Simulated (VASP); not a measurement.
Input of a VASP 6.6.1 run:

Contents of INCAR:

```
PREC = Accurate
ENCUT = 520
EDIFF = 1E-6
ISMEAR = -1
SIGMA = 0.01
LREAL = False
LASPH = True
NELM = 120
ALGO = Normal
ISIF = 2
LWAVE = False
LCHARG = False
NELECT = 144.0
NBANDS = 90
GGA_COMPAT = False
```

The input KPOINTS:

```
Automatic mesh
0
Gamma
  1 1 1
  0.25 0.25 0.25
```

The input POSCAR:

```
Hf4Si4O15
1.0
    6.6465279200      0.0000000000      0.0000000000
    0.0000000000      6.6465279200      0.0000000000
    0.0000000000      0.0000000000      6.0147349600
Hf Si O
4 4 15
Direct
    0.0012735800      0.0217436200      0.0024570000
    0.5041748900      0.4784559100      0.4835254600
   -0.0161172400      0.5185669500      0.2262712800
    0.5024993700      0.0031220200      0.7534614000
    0.0976500800      0.5432118600      0.7880191900
    0.5053262200     -0.0235650100      0.2528426500
   -0.0019625000      0.0188258800      0.4964425300
    0.4723501200      0.4696516400      0.0068967100
    0.0029237600      0.8341704800      0.3141068100
    0.5397174600      0.3117232700      0.8113707100
    0.6805104600     -0.0308560800      0.0608583400
    0.3214495700     -0.0121010900      0.0687852700
    1.0072020400      0.5159029400      0.5508803300
   -0.0231910600      0.1992240000      0.3059816600
    0.3554947000      0.6128134900      0.8006450400
    0.3113461400      0.4826181300      0.2188040900
    0.8182827900      0.0148108700      0.6856524900
   -0.0087741300      0.7090757100      0.9396160800
    0.5114963900      0.1733916600      0.4231716000
    0.0629067900      0.3408587200      0.9347148000
    0.5124239400      0.7982712200      0.4520694400
    0.1904226500      0.0223720400      0.6725927700
    0.6682311700      0.5060830400      0.1749554100
```

Potentials or basis: VASP PAW LDA potentials, release 64 (Hf_pv, Si, O).

Run with:

```bash
$ cat potpaw_LDA.64/Hf_pv/POTCAR potpaw_LDA.64/Si/POTCAR potpaw_LDA.64/O/POTCAR > POTCAR
$ mpirun -np 1 vasp_std > vasp.out
```

(1) Predict the largest force.

Answers

(1) 0.458 eV/Å.

Caveat: the cell carries a net charge on a neutralising background, which shifts energy and pressure.

Timing: the LDA single point behind this (23 atoms in its input) took 2.7 min (wall time) on one MPI rank of Intel Xeon (Emerald Rapids). The host was shared with other jobs.
